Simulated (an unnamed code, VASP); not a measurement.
# One calculation of SrMg6Ni, two programs

```
Sr Ni Mg
1.0
     4.54427    0.00000    0.00000
     0.00000    3.16934    7.21248
     0.00000   -3.16934    7.21248
Sr Ni Mg
1 1 6
Cartesian
  2.2721 0.0000 10.3606
  0.0000 0.0000 12.9219
  2.2721 0.0000 1.9266
  2.2721 -1.6295 6.0914
  2.2721 1.6295 6.0914
  0.0000 0.0000 4.4024
  0.0000 -1.5617 7.9528
  0.0000 1.5617 7.9528
```

Alike in both runs: task single point; functional PBE; k mesh 6 × 5 × 5; occupations fermi-dirac, width 0.05 eV; collinear spin.

|  | VASP | unnamed code |
| --- | --- | --- |
| version | VASP 6.6.1 | unnamed code |
| potentials or method | VASP PAW PBE potentials, release 64 (Sr_sv, Ni, Mg) | unnamed-code PAW |
| plane-wave cutoff (eV) | 520 | 420 |
| valence electrons in the cell | 32 | 88 |

|  | VASP | unnamed code | unnamed code less VASP |
| --- | --- | --- | --- |
| gap on the k mesh at the Fermi level (eV) | none | none | - |
| pressure (GPa) | -1.3 | -1.3 | +0.02 |
| traceless stress, the component that is largest in VASP (GPa) | -0.22 | -0.21 | +0.004 |
| rms of the force components (eV/Å) | 0.045 | 0.045 | +0.0009 |
| net moment per atom (μB) | 0.00 | 0.00 | 0.000 |

Atom by atom the forces differ by 0.003 eV/Å (rms over components). A gap of «none» marks a metal or a gap that the smearing closes. VASP's potentials hold 32 valence electrons a cell and the unnamed code's 88, so a difference there can come from the potentials and not from the codes.

Cost of the runs:

|  | VASP | unnamed code |
| --- | --- | --- |
| wall time | not given | 15 s |
| run on | 1 core | 4 threads |
| processor | Intel Xeon 8259CL | Intel Xeon 6975P-C (Granite Rapids) |
| launch command | `mpirun -np 1 vasp_std > vasp.out` | `dft run input.yaml --threads 4 --pin off --max-ram 10240MiB --backend cpu --events-out ev --progress --plain --runs-dir out` |

Each time is that of a single run on a shared host, so it is rough. A time includes anything else that the run computed. The unnamed code was a development build. These times show the scale of the cost.
